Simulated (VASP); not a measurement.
Input of a VASP 6.6.1 run:

The input INCAR:

```
SYSTEM = AlCo
PREC     = Accurate       ! precision mode
ENCUT    = 520            ! plane-wave cutoff, eV
EDIFF    = 1E-7           ! SCF threshold, eV
ISMEAR   = -1             ! smearing method
SIGMA    = 0.1            ! smearing width, eV
LREAL    = .FALSE.        ! projectors in reciprocal space
LASPH    = .TRUE.         ! aspherical terms in the spheres
NELM     = 60             ! most SCF steps
ALGO     = Normal         ! electronic algorithm
ISIF     = 2              ! what is computed and relaxed
LWAVE    = .FALSE.        ! write WAVECAR
LCHARG   = .FALSE.        ! write CHGCAR
GGA      = PE             ! functional
NBANDS   = 13             ! bands
```

File KPOINTS:

```
Automatic mesh
0
G
  15 15 14
  0 0 0
```

The input POSCAR:

```
AlCo
1.0
    2.2003647418      0.0000000000      0.0000000000
   -1.1001823709      1.9055717640      0.0000000000
    0.0000000000      0.0000000000      3.2064284937
Co Al
1 1
Direct
    0.0000000000      0.0000000000      0.0000000000
    0.3333333333      0.6666666667      0.5000000000
```

Potentials or basis: VASP PAW PBE potentials, release 64 (Co, Al).

Command:

```console
$ cat potpaw_PBE.64/Co/POTCAR potpaw_PBE.64/Al/POTCAR > POTCAR
$ mpirun -np 1 vasp_std > vasp.out
```

Problem. What does it give for the band gap on the k mesh?

Solution. Zero (bands 6 and 7 overlap by 2.85 eV).

Problem. Estimate the pressure.

Solution. 341.9 GPa.

Stress tensor (GPa, compression positive):
```
341.43   0.00   0.00
  0.00 341.43   0.00
  0.00   0.00 342.84
```

Caveat: the cell stands under pressure; the run has no spin polarisation. Spin polarisation is off, so any magnetic state and its effect on volume and gap are missing.

Time and hardware: the PBE single point behind this (2 atoms in its input) took 13 s of wall time on one MPI rank of Intel Xeon 6455B. The host was shared with other jobs.
